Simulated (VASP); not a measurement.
Set up this calculation in VASP 6.6.1, as the native input.

```
Task                   : single point
Functional             : PBE
Potentials or basis    : VASP PAW PBE potentials, release 64 (Al, Ga_d, N)
Cutoff                 : 520 eV
k mesh                 : 8 × 8 × 8
Occupations            : gaussian, width 0.1 eV
Spin                   : no spin polarisation
Dipole correction      : no
Further INCAR settings : ALGO = Normal; EDIFF = 1e-07; NBANDS = 28
```

The structure of AlGa2N2 lies in POSCAR:

```
AlGa2N2
1.0
   -1.9510928904      1.9510928904      4.1983109762
    1.9510928904     -1.9510928904      4.1983109762
    1.9510928904      1.9510928904     -4.1983109762
Al Ga N
1 2 2
Direct
    0.0000000000      0.0000000000      0.0000000000
    0.3421427943      0.3421427943      0.0000000000
    0.6578572057      0.6578572057      0.0000000000
    0.7500000000      0.2500000000      0.5000000000
    0.2500000000      0.7500000000      0.5000000000
```

The cell was generated, and may not be a known phase.

These files were run (other wordings do the same):

INCAR

```
  PREC = Accurate
  ENCUT = 520
  EDIFF = 1E-7
  ISMEAR = 0
  SIGMA = 0.1
  LREAL = False
  LASPH = True
  NELM = 80
  ALGO = Normal
  ISIF = 2
  LWAVE = False
  LCHARG = False
  GGA = PE
  NBANDS = 28
```

KPOINTS

```
Automatic mesh
0
Gamma
  8 8 8
```

Potentials or basis: VASP PAW PBE potentials, release 64 (Al, Ga_d, N).

Run with:

```console
$ cat potpaw_PBE.64/Al/POTCAR potpaw_PBE.64/Ga_d/POTCAR potpaw_PBE.64/N/POTCAR > POTCAR
$ mpirun -np 1 vasp_std > vasp.out
```

It gave:

| Item | Value |
| --- | --- |
| Pressure | 0.3 GPa |
| Largest force | 0.034 eV/Å |
| Band gap on the k mesh | zero (an odd number of electrons rules out a gap without spin polarisation) |

Wall time 6.3 min on 1 thread of Intel Xeon 8259CL, with other jobs on the host, peak memory 0.26 GiB.
